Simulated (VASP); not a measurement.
# HfB2 (P6/mmm) in VASP: settings compared

Aim: see how the results for HfB2 move with the level of theory and the settings. Levels: PBE+D4, BLYP+D3(BJ). Tasks: single point.

Program: VASP 6.6.1. These are calculated values, not measurements. Logs are shortened: lines on timing, memory, paths and dates and some standing lists are left out, and cuts for length are marked.

### 1 The cell of the first run

The structure is hexagonal, space group P6/mmm (No. 191). Conventional cell: a = 3.091 Å, b = 3.091 Å, c = 3.383 Å, α = 90.00°, β = 90.00°, γ = 120.00°. Within 3.2 Å of Hf (site symmetry 6/mmm) lie 12 B at 2.46 Å and 6 Hf at 3.09 Å. Within 2.4 Å of B (site symmetry -6m2) lie 3 B at 1.78 Å.

### 2 Single point, PBE+D4 (volume scaled by 0.96)

Input file INCAR:

```
PREC = Accurate
ENCUT = 520
EDIFF = 1E-6
ISMEAR = 0
SIGMA = 0.05
LREAL = False
LASPH = True
NELM = 60
ALGO = Normal
ISIF = 2
LWAVE = False
LCHARG = False
GGA = PE
IVDW = 13
NBANDS = 15
```

Input file KPOINTS:

```
Automatic mesh
0
Gamma
  8 8 8
```

Input file POSCAR:

```
HfB2
1.0
    3.0913258749      0.0000000000      0.0000000000
   -1.5456629374      2.6771667391      0.0000000000
    0.0000000000      0.0000000000      3.3830196469
Hf B
1 2
Direct
    0.0000000000      0.0000000000      0.0000000000
    0.3333333333      0.6666666667      0.5000000000
    0.6666666667      0.3333333333      0.5000000000
```

Potentials or basis: VASP PAW PBE potentials, release 64 (Hf_pv, B).

Started as:

```bash
$ cat potpaw_PBE.64/Hf_pv/POTCAR potpaw_PBE.64/B/POTCAR > POTCAR
$ mpirun -np 1 vasp_std > vasp.out
```

OUTCAR:

```text
PREC = Accurate
   ENCUT = 520
   EDIFF = 1E-6
   ISMEAR = 0
   LREAL = False
   LASPH = True
   NELM = 60
   ISIF = 2
   GGA = PE
   IVDW = 13

 ion  position               nearest neighbor table
   1  0.000  0.000  0.000-   2 2.46   3 2.46   2 2.46   3 2.46   3 2.46   3 2.46   2 2.46   2 2.46
                             3 2.46   3 2.46   2 2.46   2 2.46
   2  0.333  0.667  0.500-   3 1.78   3 1.78   3 1.78   1 2.46   1 2.46   1 2.46   1 2.46   1 2.46
                             1 2.46
   3  0.667  0.333  0.500-   2 1.78   2 1.78   2 1.78   1 2.46   1 2.46   1 2.46   1 2.46   1 2.46
                             1 2.46

  LATTYP: Found a hexagonal cell.
 ALAT       =     3.0913258749
 C/A-ratio  =     1.0943587910

  Lattice vectors:

 A1 = (   3.0913258749,   0.0000000000,   0.0000000000)
 A2 = (  -1.5456629374,   2.6771667391,   0.0000000000)
 A3 = (   0.0000000000,   0.0000000000,   3.3830196469)

Analysis of symmetry for initial positions (statically):
=====================================================================
 Subroutine PRICEL returns:
 Original cell was already a primitive cell.

 Routine SETGRP: Setting up the symmetry group for a
 hexagonal supercell.

 Subroutine GETGRP returns: Found 24 space group operations
 (whereof 24 operations were pure point group operations)
 out of a pool of 24 trial point group operations.

The static configuration has the point symmetry D_6h.

Analysis of symmetry for dynamics (positions and initial velocities):
=====================================================================
 Subroutine PRICEL returns:
 Original cell was already a primitive cell.

 Routine SETGRP: Setting up the symmetry group for a
 hexagonal supercell.

 Subroutine GETGRP returns: Found 24 space group operations
 (whereof 24 operations were pure point group operations)
 out of a pool of 24 trial point group operations.

The dynamic configuration has the point symmetry D_6h.

 Subroutine INISYM returns: Found 24 space group operations
 (whereof 24 operations are pure point group operations),
 and found     1 'primitive' translations

----------------------------------------------------------------------------------------

                                     Primitive cell

  volume of cell :      27.9979

  direct lattice vectors                    reciprocal lattice vectors
     3.091325875  0.000000000  0.000000000     0.323485792  0.186764609  0.000000000
    -1.545662937  2.677166739  0.000000000     0.000000000  0.373529219  0.000000000
     0.000000000  0.000000000  3.383019647     0.000000000  0.000000000  0.295593909

  length of vectors
     3.091325875  3.091325875  3.383019647     0.373529219  0.373529219  0.295593909

  position of ions in fractional coordinates (direct lattice)
     0.000000000  0.000000000  0.000000000
     0.333333333  0.666666667  0.500000000
     0.666666667  0.333333333  0.500000000

  ion indices of the primitive-cell ions
   primitive index   ion index
                 1           1
                 2           2
                 3           3

----------------------------------------------------------------------------------------

 KPOINTS: Automatic mesh

Automatic generation of k-mesh.
 Grid dimensions read from file:
 generate k-points for:    8    8    8

 Generating k-lattice:

  Cartesian coordinates                     Fractional coordinates (reciprocal lattice)
     0.040435724  0.023345576  0.000000000     0.125000000 -0.000000000  0.000000000
     0.000000000  0.046691152  0.000000000     0.000000000  0.125000000  0.000000000
     0.000000000  0.000000000  0.036949239     0.000000000  0.000000000  0.125000000

  Length of vectors
     0.046691152  0.046691152  0.036949239

  Shift w.r.t. Gamma in fractional coordinates (k-lattice)
     0.000000000  0.000000000  0.000000000

 Subroutine IBZKPT returns following result:
 ===========================================

 Found     50 irreducible k-points:

 Following reciprocal coordinates:
            Coordinates               Weight
  0.000000  0.000000  0.000000      1.000000
  0.125000 -0.000000  0.000000      6.000000
  0.250000 -0.000000  0.000000      6.000000
  0.375000 -0.000000  0.000000      6.000000
  0.500000 -0.000000  0.000000      3.000000
  0.125000  0.125000  0.000000      6.000000
[... 16 lines left out ...]
  0.250000 -0.000000  0.250000     12.000000
  0.375000 -0.000000  0.250000     12.000000
 [... further k-points ...]
   k-points           NKPTS =     50   k-points in BZ     NKDIM =     50   number of bands    NBANDS=     15
   number of dos      NEDOS =    301   number of ions     NIONS =      3
   total plane-waves  NPLWV =  16128
   dimension x,y,z NGX =    24 NGY =   24 NGZ =   28
   dimension x,y,z NGXF=    48 NGYF=   48 NGZF=   56
   ions per type =               1   2
   NGX,Y,Z   is equivalent  to a cutoff of  12.91, 12.91, 13.76 a.u.
   NGXF,Y,Z  is equivalent  to a cutoff of  25.81, 25.81, 27.52 a.u.
 SYSTEM =  unknown system
   PREC   = accura    normal or accurate (medium, high low for compatibility)
   ISTART =      0    job   : 0-new  1-cont  2-samecut
   ICHARG =      2    charge: 1-file 2-atom 10-const
   ISPIN  =      1    spin polarized calculation?
   LNONCOLLINEAR =      F non collinear calculations
   LSORBIT =      F    spin-orbit coupling
   LASPH  =      T    aspherical Exc in radial PAW
   ENCUT  =  520.0 eV  38.22 Ry    6.18 a.u.   5.75  5.75  6.29*2*pi/ulx,y,z
   NELM   =     60;   NELMIN=  2; NELMDL= -5     # of ELM steps
   EDIFF  = 0.1E-05   stopping-criterion for ELM
   LREAL  =      F    real-space projection
   EDIFFG = 0.1E-04   stopping-criterion for IOM
   NSW    =      0    number of steps for IOM
   IBRION =     -1    ionic relax: 0-MD 1-quasi-New 2-CG
   NFREE  =      0    steps in history (QN), initial steepest desc. (CG)
   ISIF   =      2    stress and relaxation
   ISYM   =      2    0-nonsym 1-usesym 2-fastsym
   POTIM  = 0.5000    time-step for ionic-motion
   TEBEG  =    0.0;   TEEND  =   0.0 temperature during run
   PSTRESS=    0.0 pullay stress
   NELECT =      16.0000    total number of electrons
   NUPDOWN=      -1.0000    fix difference up-down
   EMIN   =  10.00;   EMAX   =-10.00  energy-range for DOS
   EFERMI =   0.00;   METHOD = LEGACY
   ISMEAR =     0;   SIGMA  =   0.05  broadening in eV -4-tet -1-fermi 0-gaus
   EFERMI_NEDOS =   21; number of points for ismear=-14 and -15
   IALGO  =     38    algorithm
   IMIX   =      4    mixing-type and parameters
     AMIX     =   0.40;   BMIX     =  1.00
     AMIX_MAG =   1.60;   BMIX_MAG =  1.00
  volume/ion in A,a.u.               =       9.33        62.98
  Fermi-wavevector in a.u.,A,eV,Ry     =   1.358543  2.567273 25.111428  1.845638
  Thomas-Fermi vector in A             =   2.485367
   LORBIT       =      0    0 simple, 1 ext, 2 COOP (PROOUT), +10 PAW based schemes
   GGA     = PE    functional components
   LHFCALC =     F    Hartree Fock is set to
   AEXX    =    0.0000 exact exchange contribution
   IVDW    =    13    specifies the selected vdW correction
   LEPSILON=     F    determine dielectric tensor
   LRPA    =     F    only Hartree local field effects (RPA)
 non-spin polarized calculation
 Gauss-broadening in eV      SIGMA  =   0.05
  energy-cutoff  :      520.00
  volume of cell :       28.00
 maximum number of plane-waves:       769
 NGX is ok and might be reduce to    24
   NGX = 11   NGY = 11   NGZ = 13

 number of electron      16.0000001 magnetization

 Free energy of the ion-electron system (eV)
  ---------------------------------------------------
  ext. energy  EPLUGINS =         0.00000000
  ---------------------------------------------------
  free energy    TOTEN  =       -26.29648713 eV

  energy without entropy =      -26.29584036  energy(sigma->0) =      -26.29616374

 E-fermi :   8.1408     XC(G=0): -12.8806

 val. band max:        7.9902433331   @ k =   0.1250  -0.0000   0.3750
 cond. band min:       8.1481963216   @ k =   0.1250   0.1250   0.2500
 fundamental gap:      0.1579529885
 Fermi energy:         8.1407574923

 k-point     1 :       0.0000    0.0000    0.0000
  band No.  band energies     occupation
      1     -22.2712      2.00000
      2     -21.7096      2.00000
      3     -21.7096      2.00000
      4      -5.9388      2.00000
      5       5.0271      2.00000
      6       5.0271      2.00000
      7       5.0522      2.00000
      8       5.5043      2.00000
      9      12.4765      0.00000
     10      12.4765      0.00000
     11      13.2615      0.00000
     12      13.2615      0.00000
     13      13.3048      0.00000
     14      13.3048      0.00000
     15      13.3910      0.00000

 k-point     2 :       0.1250   -0.0000    0.0000
  band No.  band energies     occupation
      1     -22.2478      2.00000
      2     -21.8522      2.00000
      3     -21.7409      2.00000
      4      -5.5844      2.00000
      5       4.1512      2.00000
      6       5.0251      2.00000
      7       5.1793      2.00000
      8       5.3733      2.00000
      9      11.3145      0.00000
     10      12.1669      0.00000
     11      12.2331      0.00000
     12      12.8368      0.00000
     13      14.3147      0.00000
     14      14.9528      0.00000
     15      15.4080      0.00000

 k-point     3 :       0.2500   -0.0000    0.0000
  band No.  band energies     occupation
      1     -22.1908      2.00000
      2     -22.1817      2.00000
      3     -21.8156      2.00000
      4      -4.6134      2.00000
      5       2.3786      2.00000
      6       4.5539      2.00000
      7       4.9180      2.00000
      8       5.7755      2.00000
      9      10.4375      0.00000
     10      11.7112      0.00000
     11      12.1364      0.00000
     12      12.3172      0.00000
     13      14.8048      0.00000
     14      16.3040      0.00000
     15      17.6160      0.00000

 k-point     4 :       0.3750   -0.0000    0.0000
  band No.  band energies     occupation
      1     -22.4926      2.00000
      2     -22.1331      2.00000
      3     -21.8890      2.00000
      4      -3.2231      2.00000
      5       0.4853      2.00000
      6       4.0667      2.00000
      7       4.7130      2.00000
      8       5.3907      2.00000
      9      10.9115      0.00000
     10      11.2584      0.00000
     11      11.9610      0.00000
     12      13.4262      0.00000
     13      14.8642      0.00000
     14      18.5325      0.00000
     15      18.5981      0.00000
[... 307 lines left out ...]
 k-point    22 :       0.1250   -0.0000    0.2500
  band No.  band energies     occupation
      1     -22.4361      2.00000
      2     -21.8344      2.00000
      3     -21.7255      2.00000
      4      -4.6149      2.00000
      5       2.1930      2.00000
      6       4.5711      2.00000
      7       5.2960      2.00000
      8       7.6725      2.00000
      9       9.6163      0.00000
     10       9.7150      0.00000
     11      11.9013      0.00000
     12      12.4131      0.00000
     13      14.9363      0.00000
     14      15.9386      0.00000
     15      17.1638      0.00000

 k-point    23 :       0.2500   -0.0000    0.2500
  band No.  band energies     occupation
      1     -22.3697      2.00000
      2     -22.1566      2.00000
      3     -21.7981      2.00000
      4      -3.8572      2.00000
      5       1.9946      2.00000
      6       3.4819      2.00000
      7       4.4993      2.00000
      8       6.4151      2.00000
      9       9.7517      0.00000
     10      10.6136      0.00000
     11      13.7678      0.00000
     12      14.0221      0.00000
     13      14.4318      0.00000
     14      17.1889      0.00000
     15      18.1372      0.00000

 k-point    24 :       0.3750   -0.0000    0.2500
  band No.  band energies     occupation
      1     -22.4641      2.00000
      2     -22.2994      2.00000
      3     -21.8695      2.00000
      4      -2.8028      2.00000
      5       0.2902      2.00000
      6       3.8558      2.00000
      7       4.1920      2.00000
      8       5.3469      2.00000
      9       9.9394      0.00000
     10      12.2210      0.00000
     11      13.7650      0.00000
     12      14.5693      0.00000
     13      15.8243      0.00000
     14      17.4454      0.00000
     15      20.3081      0.00000

 [... further k-points ...]

------------------------ aborting loop because EDIFF is reached ----------------------------------------

  DFT-D4 for vdW energy calculation

  Edisp (eV):   -0.99454

  FORCE on cell =-STRESS in cart. coord.  units (eV):
  Direction    XX          YY          ZZ          XY          YZ          ZX
  --------------------------------------------------------------------------------------
  -------------------------------------------------------------------------------------
  Total       1.94646     1.94646     2.03558     0.00000    -0.00000    -0.00000
  in kB     111.38641   111.38641   116.48627     0.00000    -0.00000    -0.00000
  external pressure =      113.09 kB  Pullay stress =        0.00 kB

 VOLUME and BASIS-vectors are now :
 -----------------------------------------------------------------------------
  energy-cutoff  :      520.00
  volume of cell :       28.00
      direct lattice vectors                 reciprocal lattice vectors
     3.091325875  0.000000000  0.000000000     0.323485792  0.186764609  0.000000000
    -1.545662937  2.677166739  0.000000000     0.000000000  0.373529219  0.000000000
     0.000000000  0.000000000  3.383019647     0.000000000  0.000000000  0.295593909

 POSITION                                       TOTAL-FORCE (eV/Angst)
 -----------------------------------------------------------------------------------
      0.00000      0.00000      0.00000        -0.000000      0.000000      0.000000
     -0.00000      1.78478      1.69151         0.000000     -0.000000      0.000000
      1.54566      0.89239      1.69151        -0.000000      0.000000     -0.000000
 -----------------------------------------------------------------------------------
    total drift:                               -0.000000      0.000000      0.000000

  FREE ENERGIE OF THE ION-ELECTRON SYSTEM (eV)
  ---------------------------------------------------
  free  energy   TOTEN  =       -27.2910296499 eV

  energy  without entropy=      -27.2903828872  energy(sigma->0) =      -27.29070627
```

It took 9.4 s on 1 thread of Intel Xeon 6975P-C (Granite Rapids), shared host; peak memory 0.15 GiB.

Results:

```
Free energy                : -27.2910 eV
Pressure                   : 11.3 GPa
Band gap on the k mesh     : zero (band 8 reaches 8.64 eV, above the bottom of band 9 at 8.15 eV)
Dispersion energy per atom : -0.332 eV
```

Caveat: the cell differs from its parent crystal (volume scaled by 0.96); spin-orbit coupling is left out, which moves the levels of the heavy elements; pairwise dispersion overbinds metals, which lowers pressure and volume.

### 3 Single point, BLYP+D3(BJ) (volume scaled by 0.96)

Input file INCAR:

```
AGGAC = 1.0
AGGAX = 1.0
ALDAC = 0.0
ALDAX = 1.0
ALGO = Normal
EDIFF = 1E-6
ENCUT = 520
GGA = B5
ISIF = 2
ISMEAR = 0
IVDW = 12
LASPH = T
LCHARG = F
LREAL = F
LWAVE = F
NBANDS = 15
NELM = 80
PREC = Accurate
SIGMA = 0.05
VDW_A1 = 0.4298
VDW_A2 = 4.2359
VDW_S6 = 1.0
VDW_S8 = 2.6996
```

Input file KPOINTS:

```
k-points
0
Gamma
  8 8 8
```

Input file POSCAR:

```
HfB2
1.0
    3.0665358077      0.0000000000      0.0000000000
   -1.5332679039      2.6556979111      0.0000000000
    0.0000000000      0.0000000000      3.4200642355
Hf B
1 2
Direct
    0.0000000000      0.0000000000      0.0000000000
    0.3333333333      0.6666666667      0.5000000000
    0.6666666667      0.3333333333      0.5000000000
```

Potentials or basis: VASP PAW PBE potentials, release 64 (Hf_pv, B).

Started as:

```bash
$ cat potpaw_PBE.64/Hf_pv/POTCAR potpaw_PBE.64/B/POTCAR > POTCAR
$ mpirun -np 1 vasp_std > vasp.out
```

Run time: 13 s. Hardware: 1 thread of Intel Xeon 6975P-C (Granite Rapids), shared host; peak memory 0.16 GiB.

It converged, with:

| Quantity | Value |
| --- | --- |
| Free energy | -25.8366 eV |
| Pressure | 11.9 GPa |
| Band gap on the k mesh | zero (band 8 reaches 9.41 eV, above the bottom of band 9 at 8.67 eV) |
| Dispersion energy per atom | -0.893 eV |

Stress tensor (GPa, compression positive):
```
11.71  0.00  0.00
 0.00 11.71  0.00
 0.00  0.00 12.39
```

Levels at points of the mesh, in eV from the Fermi level:
| k point | band 4 | band 5 | band 6 | band 7 | band 8 | band 9 | band 10 | band 11 | band 12 | band 13 |
| --- | --- | --- | --- | --- | --- | --- | --- | --- | --- | --- |
| (0.00, 0.00, 0.00) | -13.96 | -3.03 | -3.00 | -3.00 | -2.73 | 4.29 | 4.29 | 4.83 | 4.83 | 5.48 |
| (0.50, 0.00, 0.00) | -9.94 | -9.01 | -4.36 | -3.48 | -2.92 | 2.27 | 2.90 | 6.00 | 6.11 | 7.05 |
| (0.00, 0.00, 0.50) | -11.35 | -8.41 | -1.25 | -1.25 | 0.46 | 0.46 | 1.07 | 1.07 | 2.24 | 5.39 |
| (0.50, 0.00, 0.50) | -10.59 | -7.52 | -5.15 | -4.82 | -2.36 | 4.41 | 4.61 | 6.66 | 7.60 | 7.74 |

Caveat: the cell differs from its parent crystal (volume scaled by 0.96); the PAW data sets were made with another functional, which shifts forces and pressure a little; spin-orbit coupling is left out, which moves the levels of the heavy elements; pairwise dispersion overbinds metals, which lowers pressure and volume.

### 4 Single point, PBE+D4

This run uses another cell than the first one, of 9.60 Å³/atom, 1.029 times its volume.

Input file INCAR:

```
PREC = Accurate
ENCUT = 520
EDIFF = 1E-6
ISMEAR = 0
SIGMA = 0.05
LREAL = F
LASPH = T
NELM = 80
ALGO = Normal
ISIF = 2
LWAVE = F
LCHARG = T
GGA = PE
IVDW = 13
LELF = T
LVHAR = T
NBANDS = 15
```

Input file KPOINTS:

```
regular mesh
0
Gamma
  8 8 8
```

Input file POSCAR:

```
HfB2
1.0
    3.1193758354      0.0000000000      0.0000000000
   -1.5596879177      2.7014587174      0.0000000000
    0.0000000000      0.0000000000      3.4174962416
Hf B
1 2
Direct
    0.0000000000      0.0000000000      0.0000000000
    0.3333333333      0.6666666667      0.5000000000
    0.6666666667      0.3333333333      0.5000000000
```

Started as:

```bash
$ cat potpaw_PBE.64/Hf_pv/POTCAR potpaw_PBE.64/B/POTCAR > POTCAR
$ mpirun -np 1 vasp_std > vasp.out
```

Run time: 9.7 s. Hardware: 1 thread of Intel Xeon 6975P-C (Granite Rapids), shared host; peak memory 0.15 GiB.

Results (log left out):

```
Free energy                : -27.3271 eV
Pressure                   : 3.1 GPa
Band gap on the k mesh     : zero (band 8 reaches 8.41 eV, above the bottom of band 9 at 7.92 eV)
Dispersion energy per atom : -0.321 eV
```

Stress tensor (GPa, compression positive):
```
2.83 0.00 0.00
0.00 2.83 0.00
0.00 0.00 3.65
```

Levels at points of the mesh, in eV from the Fermi level:
| k point | band 5 | band 6 | band 7 | band 8 | band 9 | band 10 | band 11 | band 12 |
| --- | --- | --- | --- | --- | --- | --- | --- | --- |
| (0.00, 0.00, 0.00) | -3.05 | -3.05 | -3.02 | -2.67 | 4.19 | 4.19 | 4.95 | 4.95 |
| (0.50, 0.00, 0.00) | -9.09 | -4.16 | -3.50 | -2.97 | 2.22 | 2.85 | 5.84 | 5.85 |
| (0.00, 0.00, 0.50) | -8.47 | -1.26 | -1.26 | 0.21 | 0.21 | 1.03 | 1.03 | 2.54 |
| (0.50, 0.00, 0.50) | -7.52 | -5.14 | -4.81 | -2.63 | 4.13 | 4.52 | 6.46 | 7.69 |

Caveat: spin-orbit coupling is left out, which moves the levels of the heavy elements; pairwise dispersion overbinds metals, which lowers pressure and volume.

[end of part 1 of 2]
